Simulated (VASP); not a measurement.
Hf:

```xyz
1
Lattice="-1.7722 1.7722 1.7722 1.7722 -1.7722 1.7722 1.7722 1.7722 -1.7722" Properties=species:S:1:pos:R:3 pbc="T T T"
Hf    0.0000    0.0000    0.0000
```

This isn't the form of Hf at room conditions, which is hcp.

Base run:

```yaml
Program: VASP 6.6.1
Functional: PBE
Potentials_or_basis: VASP PAW PBE potentials, release 64 (Hf_pv)
Cutoff: 500 eV
k_mesh: 8 × 8 × 8
Occupations: gaussian, width 0.05 eV
Spin: no spin polarisation
```

Its results: band gap on the k mesh zero (bands 5 and 6 overlap by 2.27 eV); pressure -0.4 GPa.

The run is repeated on the same cell with these changes: functional from PBE to r2SCAN; cutoff from 500 eV to 550 eV; k mesh from 8 × 8 × 8 to 18 × 18 × 18. What comes out?

Band gap on the k mesh zero (bands 5 and 6 overlap by 2.56 eV); pressure -1.0 GPa.

Several settings changed at once.

Caveats: spin-orbit coupling is left out, which moves the levels of the heavy elements; the PAW data sets were made with another functional, which shifts forces and pressure a little (at least some runs).

Wall-clock times: PBE single point, 6.9 s; r2SCAN single point, 1.8 min. They ran on one MPI rank of Intel Xeon Platinum 8259CL (Skylake/Cascade Lake). Launch command: `mpirun -np 1 vasp_std > vasp.out`. Each time covers all that its run computed. The hosts were shared, so the times are rough.
